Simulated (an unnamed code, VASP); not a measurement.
## Cs2Cl3 in VASP and in the unnamed code

```
Cs Cl
1.0
     5.36980    0.00000    0.00000
    -2.68490    4.65039    0.00000
     0.00000    0.00000    6.48354
Cs Cl
2 3
Direct
  0.33333 0.66667 0.13800
  0.66667 0.33333 0.86200
  0.00000 0.00000 0.00000
  0.33333 0.66667 0.62500
  0.66667 0.33333 0.37500
```

Alike in both runs: task single point; functional PBE; k mesh 6 × 6 × 4; occupations gaussian, width 0.1 eV; no spin polarisation.

|  | VASP | unnamed code |
| --- | --- | --- |
| version | VASP 6.6.1 | unnamed code |
| potentials or method | VASP PAW PBE potentials, release 64 (Cs_sv, Cl) | scalar-relativistic, plane waves, PAW |
| plane-wave cutoff (eV) | 520 | 420 |
| valence electrons in the cell | 39 | 39 |

VASP gave:

| Property | Result |
| --- | --- |
| gap on the k mesh at the Fermi level (eV) | none |
| pressure (GPa) | 5.4 |
| rms of the force components (eV/Å) | 0.282 |

Task: Estimate the unnamed code's values.

Result: gap on the k mesh at the Fermi level (eV): none; pressure (GPa): 5.3; rms of the force components (eV/Å): 0.278.

Atom by atom the forces differ by 0.004 eV/Å (rms over components). A gap of «none» marks a metal or a gap that the smearing closes. The functional is the same, so the differences come from potentials, cutoffs and numerics.

Spin-orbit coupling is off throughout.

Time and hardware:

- unnamed code: 2 s of wall time on 1 thread of an AMD EPYC 9B45 (Zen 5), started by `dft run input.yaml --threads 1 --pin off --max-ram 2560MiB --backend cpu --events-out ev --progress --plain --runs-dir out`.

Each run was timed once on a shared host, so it is rough. A time includes anything else that the run computed. The unnamed code was a development build.
